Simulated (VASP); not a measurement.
# SiB5C (P4/mmm) in VASP: notebook

The runs below take SiB5C through relaxation of cell and atoms, with PBE.

Everything below comes from runs of VASP 6.6.1. Logs are shortened: lines on timing, memory, paths and dates and some standing lists are left out, and cuts for length are marked.

### 1 The cell of the first run

The structure is tetragonal, space group P4/mmm (No. 123). Conventional cell: a = 3.399 Å, b = 3.399 Å, c = 5.505 Å, α = 90.00°, β = 90.00°, γ = 90.00°. Within 3.1 Å of Si (site symmetry 4/mmm) lie 12 B at 2.37 to 2.40 Å and 2 C at 2.75 Å. B (site symmetry 4/mmm) has 8 B at 2.37 Å and 4 Si at 2.40 Å within 3.1 Å. B (site symmetry 2mm) has 2 C at 2.02 Å and 7 B at 2.19 to 2.40 Å and 2 Si at 2.37 Å within 2.7 Å. Within 2.8 Å of C (site symmetry 4/mmm) lie 8 B at 2.02 Å and 2 Si at 2.75 Å.

The cell was generated, and may not be a known phase.

### 2 Relaxation of cell and atoms, PBE

Input file INCAR:

```
PREC = Accurate
ENCUT = 600
EDIFF = 1E-7
ISMEAR = 0
SIGMA = 0.2
LREAL = F
LASPH = T
NELM = 120
ALGO = Normal
ISIF = 3
LWAVE = F
LCHARG = F
GGA = PE
IBRION = 2
NSW = 36
EDIFFG = -0.08
GGA_COMPAT = F
NELMIN = 4
```

Input file KPOINTS:

```
Automatic mesh
0
Gamma
  5 5 3
```

Input file POSCAR:

```
SiB5C
1.0
    3.3989426600      0.0000000000      0.0000000000
    0.0000000000      3.3989426600      0.0000000000
    0.0000000000      0.0000000000      5.5046419400
Si B C
1 5 1
Direct
    0.0000000000      0.0000000000      0.0000000000
    0.5000000000      0.5000000000      0.0000000000
    0.5000000000      0.0000000000      0.3007800000
    0.0000000000      0.5000000000      0.3007800000
    0.5000000000      0.0000000000      0.6992200000
    0.0000000000      0.5000000000      0.6992200000
    0.0000000000      0.0000000000      0.5000000000
```

Potentials or basis: VASP PAW PBE potentials, release 64 (Si, B, C).

Command:

```bash
> cat potpaw_PBE.64/Si/POTCAR potpaw_PBE.64/B/POTCAR potpaw_PBE.64/C/POTCAR > POTCAR
> mpirun -np 1 vasp_std > vasp.out
```

OUTCAR:

```text
PREC = Accurate
   ENCUT = 600
   EDIFF = 1E-7
   ISMEAR = 0
   LREAL = F
   LASPH = T
   NELM = 120
   ISIF = 3
   GGA = PE
   IBRION = 2
   NSW = 36
   EDIFFG = -0.08
   NELMIN = 4

 ion  position               nearest neighbor table
   1  0.000  0.000  0.000-   3 2.37   4 2.37   5 2.37   6 2.37   4 2.37   6 2.37   3 2.37   5 2.37
                             2 2.40   2 2.40   2 2.40   2 2.40
   2  0.500  0.500  0.000-   1 2.40   1 2.40   1 2.40   1 2.40
   3  0.500  0.000  0.301-   7 2.02   7 2.02   1 2.37   1 2.37
   4  0.000  0.500  0.301-   7 2.02   7 2.02   1 2.37   1 2.37
   5  0.500  0.000  0.699-   7 2.02   7 2.02   1 2.37   1 2.37
   6  0.000  0.500  0.699-   7 2.02   7 2.02   1 2.37   1 2.37
   7  0.000  0.000  0.500-   3 2.02   4 2.02   5 2.02   6 2.02   4 2.02   6 2.02   3 2.02   5 2.02

  LATTYP: Found a simple tetragonal cell.
 ALAT       =     3.3989426600
 C/A-ratio  =     1.6195159762

  Lattice vectors:

 A1 = (   3.3989426600,   0.0000000000,   0.0000000000)
 A2 = (   0.0000000000,   3.3989426600,   0.0000000000)
 A3 = (   0.0000000000,   0.0000000000,   5.5046419400)

Analysis of symmetry for initial positions (statically):
=====================================================================
 Subroutine PRICEL returns:
 Original cell was already a primitive cell.

 Routine SETGRP: Setting up the symmetry group for a
 simple tetragonal supercell.

 Subroutine GETGRP returns: Found 16 space group operations
 (whereof 16 operations were pure point group operations)
 out of a pool of 16 trial point group operations.

The static configuration has the point symmetry D_4h.

Analysis of symmetry for dynamics (positions and initial velocities):
=====================================================================
 Subroutine PRICEL returns:
 Original cell was already a primitive cell.

 Routine SETGRP: Setting up the symmetry group for a
 simple tetragonal supercell.

 Subroutine GETGRP returns: Found 16 space group operations
 (whereof 16 operations were pure point group operations)
 out of a pool of 16 trial point group operations.

The dynamic configuration has the point symmetry D_4h.

 Subroutine INISYM returns: Found 16 space group operations
 (whereof 16 operations are pure point group operations),
 and found     1 'primitive' translations

----------------------------------------------------------------------------------------

                                     Primitive cell

  volume of cell :      63.5941

  direct lattice vectors                    reciprocal lattice vectors
     3.398942660  0.000000000  0.000000000     0.294209141  0.000000000  0.000000000
     0.000000000  3.398942660  0.000000000     0.000000000  0.294209141  0.000000000
     0.000000000  0.000000000  5.504641940     0.000000000  0.000000000  0.181664859

  length of vectors
     3.398942660  3.398942660  5.504641940     0.294209141  0.294209141  0.181664859

  position of ions in fractional coordinates (direct lattice)
     0.000000000  0.000000000  0.000000000
     0.500000000  0.500000000  0.000000000
     0.500000000  0.000000000  0.300780000
     0.000000000  0.500000000  0.300780000
     0.500000000  0.000000000  0.699220000
     0.000000000  0.500000000  0.699220000
     0.000000000  0.000000000  0.500000000

  ion indices of the primitive-cell ions
   primitive index   ion index
                 1           1
                 2           2
                 3           3
                 4           4
                 5           5
                 6           6
                 7           7

----------------------------------------------------------------------------------------

 KPOINTS: Automatic mesh

Automatic generation of k-mesh.
 Grid dimensions read from file:
 generate k-points for:    5    5    3

 Generating k-lattice:

  Cartesian coordinates                     Fractional coordinates (reciprocal lattice)
     0.058841828  0.000000000  0.000000000     0.200000000  0.000000000  0.000000000
     0.000000000  0.058841828  0.000000000     0.000000000  0.200000000  0.000000000
     0.000000000  0.000000000  0.060554953     0.000000000  0.000000000  0.333333333

  Length of vectors
     0.058841828  0.058841828  0.060554953

  Shift w.r.t. Gamma in fractional coordinates (k-lattice)
     0.000000000  0.000000000  0.000000000

 Subroutine IBZKPT returns following result:
 ===========================================

 Found     12 irreducible k-points:

 Following reciprocal coordinates:
            Coordinates               Weight
  0.000000  0.000000  0.000000      1.000000
  0.200000  0.000000  0.000000      4.000000
  0.400000  0.000000  0.000000      4.000000
  0.200000  0.200000  0.000000      4.000000
  0.400000  0.200000  0.000000      8.000000
  0.400000  0.400000  0.000000      4.000000
  0.000000  0.000000  0.333333      2.000000
  0.200000  0.000000  0.333333      8.000000
  0.400000  0.000000  0.333333      8.000000
  0.200000  0.200000  0.333333      8.000000
  0.400000  0.200000  0.333333     16.000000
  0.400000  0.400000  0.333333      8.000000
   k-points           NKPTS =     12   k-points in BZ     NKDIM =     12   number of bands    NBANDS=     15
   number of dos      NEDOS =    301   number of ions     NIONS =      7
   total plane-waves  NPLWV =  37632
   dimension x,y,z NGX =    28 NGY =   28 NGZ =   48
   dimension x,y,z NGXF=    56 NGYF=   56 NGZF=   96
   ions per type =               1   5   1
   NGX,Y,Z   is equivalent  to a cutoff of  13.70, 13.70, 14.50 a.u.
   NGXF,Y,Z  is equivalent  to a cutoff of  27.39, 27.39, 28.99 a.u.
 SYSTEM =  unknown system
   PREC   = accura    normal or accurate (medium, high low for compatibility)
   ISTART =      0    job   : 0-new  1-cont  2-samecut
   ICHARG =      2    charge: 1-file 2-atom 10-const
   ISPIN  =      1    spin polarized calculation?
   LNONCOLLINEAR =      F non collinear calculations
   LSORBIT =      F    spin-orbit coupling
   LASPH  =      T    aspherical Exc in radial PAW
   ENCUT  =  600.0 eV  44.10 Ry    6.64 a.u.   6.79  6.79 10.99*2*pi/ulx,y,z
   NELM   =    120;   NELMIN=  4; NELMDL= -5     # of ELM steps
   EDIFF  = 0.1E-06   stopping-criterion for ELM
   LREAL  =      F    real-space projection
   EDIFFG = -.8E-01   stopping-criterion for IOM
   NSW    =     36    number of steps for IOM
   IBRION =      2    ionic relax: 0-MD 1-quasi-New 2-CG
   NFREE  =      1    steps in history (QN), initial steepest desc. (CG)
   ISIF   =      3    stress and relaxation
   ISYM   =      2    0-nonsym 1-usesym 2-fastsym
   POTIM  = 0.5000    time-step for ionic-motion
   TEBEG  =    0.0;   TEEND  =   0.0 temperature during run
   PSTRESS=    0.0 pullay stress
   NELECT =      23.0000    total number of electrons
   NUPDOWN=      -1.0000    fix difference up-down
   EMIN   =  10.00;   EMAX   =-10.00  energy-range for DOS
   EFERMI =   0.00;   METHOD = LEGACY
   ISMEAR =     0;   SIGMA  =   0.20  broadening in eV -4-tet -1-fermi 0-gaus
   EFERMI_NEDOS =   21; number of points for ismear=-14 and -15
   IALGO  =     38    algorithm
   IMIX   =      4    mixing-type and parameters
     AMIX     =   0.40;   BMIX     =  1.00
     AMIX_MAG =   1.60;   BMIX_MAG =  1.00
  volume/ion in A,a.u.               =       9.08        61.31
  Fermi-wavevector in a.u.,A,eV,Ry     =   1.166394  2.204165 18.510378  1.360474
  Thomas-Fermi vector in A             =   2.302907
   LORBIT       =      0    0 simple, 1 ext, 2 COOP (PROOUT), +10 PAW based schemes
   GGA     = PE    functional components
   LHFCALC =     F    Hartree Fock is set to
   AEXX    =    0.0000 exact exchange contribution
   IVDW    =     0    specifies the selected vdW correction
   LEPSILON=     F    determine dielectric tensor
   LRPA    =     F    only Hartree local field effects (RPA)
 conjugate gradient relaxation of ions
 non-spin polarized calculation
 Gauss-broadening in eV      SIGMA  =   0.20
  energy-cutoff  :      600.00
  volume of cell :       63.59
 maximum number of plane-waves:      2138
 NGX is ok and might be reduce to    28

--------------------------------------- Ionic step        1  -------------------------------------------

 number of electron      23.0000000 magnetization

 Free energy of the ion-electron system (eV)
  ---------------------------------------------------
  ext. energy  EPLUGINS =         0.00000000
  ---------------------------------------------------
  free energy    TOTEN  =       -34.65407783 eV

  energy without entropy =      -34.58817601  energy(sigma->0) =      -34.62112692

------------------------ aborting loop because EDIFF is reached ----------------------------------------

  FORCE on cell =-STRESS in cart. coord.  units (eV):
  Direction    XX          YY          ZZ          XY          YZ          ZX
  --------------------------------------------------------------------------------------
  -------------------------------------------------------------------------------------
  Total      -13.7252190    -13.7252190     -5.5901777      0.0000000      0.0000000     -0.0000000
  in kB     -345.7905447   -345.7905447   -140.8378682      0.0000000      0.0000000     -0.0000000
  external PRESSURE =    -277.4729859 kB  Pullay stress =       0.0000000 kB
[... 104 lines left out ...]
  FREE ENERGIE OF THE ION-ELECTRON SYSTEM (eV)
  ---------------------------------------------------
  free  energy   TOTEN  =       -36.5291534820 eV

  energy  without entropy=      -36.4858915540  energy(sigma->0) =      -36.50752252

 E-fermi :  10.7284     XC(G=0): -12.7495

 val. band max:       10.7055638267   @ k =   0.4000   0.2000   0.0000
 cond. band min:      10.8123302536   @ k =   0.2000   0.0000   0.3333
 fundamental gap:      0.1067664269
 Fermi energy:        10.7283788510

 k-point     1 :       0.0000    0.0000    0.0000
  band No.  band energies     occupation
      1      -8.1993      2.00000
      2      -5.1003      2.00000
      3      -4.1540      2.00000
      4       3.6201      2.00000
      5       4.9691      2.00000
      6       4.9691      2.00000
      7       6.6297      2.00000
      8       8.7473      2.00000
      9       8.7473      2.00000
     10       9.1216      2.00000
     11       9.1216      2.00000
     12      11.5171      0.00000
     13      12.2735      0.00000
     14      12.6287      0.00000
     15      16.0122      0.00000
[... 181 lines left out ...]
 k-point    12 :       0.4000    0.4000    0.3333
  band No.  band energies     occupation
      1      -3.9670      2.00000
      2      -1.5504      2.00000
      3       0.3202      2.00000
      4       0.8994      2.00000
      5       1.1067      2.00000
      6       1.6968      2.00000
      7       2.9487      2.00000
      8       3.6551      2.00000
      9       6.0311      2.00000
     10       7.0810      2.00000
     11       7.3536      2.00000
     12       7.4806      2.00000
     13       9.8282      2.00000
     14      10.1728      1.99991
     15      11.2956      0.00006

[... ionic steps 4 to 14 ...]

--------------------------------------- Ionic step       15  -------------------------------------------

 number of electron      23.0000000 magnetization

------------------------ aborting loop because EDIFF is reached ----------------------------------------

  FORCE on cell =-STRESS in cart. coord.  units (eV):
  Direction    XX          YY          ZZ          XY          YZ          ZX
  --------------------------------------------------------------------------------------
  -------------------------------------------------------------------------------------
  Total        1.6827368      1.6827368     -0.3616517      0.0000000      0.0000000     -0.0000000
  in kB       49.7749758     49.7749758    -10.6975763      0.0000000      0.0000000     -0.0000000
  external PRESSURE =      29.6174585 kB  Pullay stress =       0.0000000 kB
[... 67 lines left out ...]
  energy  without entropy=      -38.3407499037  energy(sigma->0) =      -38.34905577

--------------------------------------- Ionic step       17  -------------------------------------------

 number of electron      22.9999999 magnetization

 Free energy of the ion-electron system (eV)
  ---------------------------------------------------
  ext. energy  EPLUGINS =         0.00000000
  ---------------------------------------------------
  free energy    TOTEN  =       -38.36019218 eV

  energy without entropy =      -38.34410197  energy(sigma->0) =      -38.35214707

 E-fermi :   8.4929     XC(G=0): -12.0628

 val. band max:        8.4345506482   @ k =   0.2000   0.0000   0.0000
 cond. band min:       8.7107246411   @ k =   0.0000   0.0000   0.3333
 fundamental gap:      0.2761739928
 Fermi energy:         8.4929457940

 k-point     1 :       0.0000    0.0000    0.0000
  band No.  band energies     occupation
      1      -9.4645      2.00000
      2      -5.8699      2.00000
      3      -4.9356      2.00000
      4       1.7728      2.00000
      5       2.3333      2.00000
      6       3.5329      2.00000
      7       3.5329      2.00000
      8       7.5974      2.00000
      9       7.5974      2.00000
     10       7.9215      1.99995
     11       7.9215      1.99995
     12      10.2639      0.00000
     13      10.8354      0.00000
     14      11.2079      0.00000
     15      12.0437      0.00000
[... 230 lines left out ...]
  FREE ENERGIE OF THE ION-ELECTRON SYSTEM (eV)
  ---------------------------------------------------
  free  energy   TOTEN  =       -38.3601921836 eV

  energy  without entropy=      -38.3441019663  energy(sigma->0) =      -38.35214707

 reached required accuracy - stopping structural energy minimisation
```

It took 4.8 min on 1 thread of Intel Xeon (Emerald Rapids), shared host; peak memory 0.19 GiB.

What came out:

| Quantity | Value |
| --- | --- |
| Free energy | -38.3602 eV |
| Relaxed volume | 7.82 Å³/atom |
| Relaxed cell | a = 2.792 Å, b = 2.792 Å, c = 7.025 Å, α = 90.00°, β = 90.00°, γ = 90.00° |
| Space group after relaxing (to 0.1 Å) | P4/mmm (No. 123) |
| Energy gained by relaxing | 529.4 meV/atom |
| Ionic steps | 17 |
| Pressure after relaxing | 0.2 GPa |
| Largest force after relaxing | 0.004 eV/Å |
| Band gap on the k mesh | zero (an odd number of electrons rules out a gap without spin polarisation) |

Forces in eV/Å, atoms in the order of the input:
```
Si   0.000  0.000  0.000
B    0.000  0.000  0.000
B    0.000  0.000  0.004
B    0.000  0.000  0.004
B    0.000  0.000 -0.004
B    0.000  0.000 -0.004
C    0.000  0.000  0.000
```

Step by step:
| step | energy change (eV) | largest force (eV/Å) | pressure (GPa) | volume (Å³) |
| --- | --- | --- | --- | --- |
| 1 | 0.0000 | 0.1083 | -27.75 | 63.59 |
| 2 | -1.8625 | 0.0122 | 1.32 | 50.12 |
| 3 | -1.8751 | 0.0173 | 4.57 | 49.36 |
| 4 | -2.3587 | 0.0393 | 4.75 | 48.90 |
| 5 | -2.6381 | 0.9347 | 29.70 | 46.43 |
| 6 | -2.8467 | 0.1781 | 19.65 | 47.30 |
| 7 | -3.1093 | 0.9258 | 4.28 | 50.89 |
| 8 | -3.1911 | 1.2757 | -2.59 | 53.30 |
| 9 | -2.9771 | 1.4882 | -13.05 | 58.24 |
| 10 | -3.2020 | 1.3395 | -4.13 | 53.96 |
| 11 | -3.3469 | 1.1828 | -6.48 | 56.34 |
| 12 | -3.3567 | 1.2071 | -6.15 | 55.90 |
| 13 | -3.6218 | 0.6490 | -1.55 | 54.93 |
| 14 | -3.6942 | 0.0360 | 3.19 | 54.13 |
| 15 | -3.6944 | 0.0666 | 2.96 | 54.16 |
| 16 | -3.7033 | 0.0265 | -1.05 | 55.08 |
| 17 | -3.7061 | 0.0045 | 0.24 | 54.77 |

Final structure:
```
Si B C
1.0
     2.79230    0.00000    0.00000
     0.00000    2.79230    0.00000
     0.00000    0.00000    7.02516
Si B C
1 5 1
Direct
  0.00000 0.00000 0.00000
  0.50000 0.50000 0.00000
  0.50000 0.00000 0.32489
  0.00000 0.50000 0.32489
  0.50000 0.00000 0.67511
  0.00000 0.50000 0.67511
  0.00000 0.00000 0.50000
```

Caveat: the k points lie up to 0.45 Å⁻¹ apart in the final cell, too coarse for converged energies and pressures of a metal; the highest band is partly filled, so the run has too few bands; a cell axis changed by over 15 % at a fixed basis, so the end point is rough; an odd number of electrons without spin polarisation forces a metal; a magnetic or distorted state may lie lower.

(Part 1 of 2 ends here.)

The gap in the log of VASP goes by the Fermi energy; the results here count the filled bands.